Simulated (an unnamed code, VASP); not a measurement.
# Si12CO: VASP beside the unnamed code

```
Si C O
1.0
     7.73507    0.00000    0.00000
     0.00000    5.46952    0.00000
     0.00000    0.00000   21.72384
Si C O
12 1 1
Cartesian
  1.9338 0.0000 4.0000
  5.8013 0.0000 4.0000
  0.0000 1.3674 4.0000
  3.8675 1.3674 4.0000
  0.0000 2.7481 5.8880
  3.8675 2.7481 5.8880
  1.9338 4.0888 5.8880
  5.8013 4.0888 5.8880
  1.9338 0.0539 7.7238
  5.8013 0.0539 7.7238
  0.0000 1.3134 7.7238
  3.8675 1.3134 7.7238
  0.0000 0.0539 9.1738
  -0.7450 -0.2893 9.9941
```

Alike in both runs: task single point; functional PBE; k mesh 4 × 5 × 1; occupations gaussian, width 0.05 eV; no spin polarisation.

|  | VASP | unnamed code |
| --- | --- | --- |
| version | VASP 6.6.1 | unnamed code |
| potentials or method | VASP PAW PBE potentials, release 64 (Si, C, O) | scalar-relativistic, plane waves, PAW |
| plane-wave cutoff (eV) | 520 | 420 |
| valence electrons in the cell | 58 | 58 |

The unnamed code gave:

```
gap on the k mesh at the Fermi level (eV)  : none
rms of the force components (eV/Å)         : 0.675
work function, face that differs most (eV) : 4.98
```

Problem. Which values does VASP return?

Solution. gap on the k mesh at the Fermi level (eV): none; rms of the force components (eV/Å): 0.805; work function, face that differs most (eV): 4.99.

Atom by atom the forces differ by 0.175 eV/Å (rms over components). A gap of «none» marks a metal or a gap that the smearing closes. The functional is the same, so the differences come from potentials, cutoffs and numerics.

Noted on VASP's run: the standard files for N, O and F lose accuracy on very short bonds.

How long it took:

- unnamed code: 17 s of wall time on 1 thread of an AMD EPYC 9R45 (Zen 5), started by `dft run input.yaml --threads 1 --pin off --max-ram 3072MiB --backend cpu --events-out ev --progress --plain --runs-dir out`.

Each time is that of a single run on a shared host, so it is rough. A run may also have computed things that aren't shown. The unnamed code was a development build. These times show the scale of the cost.
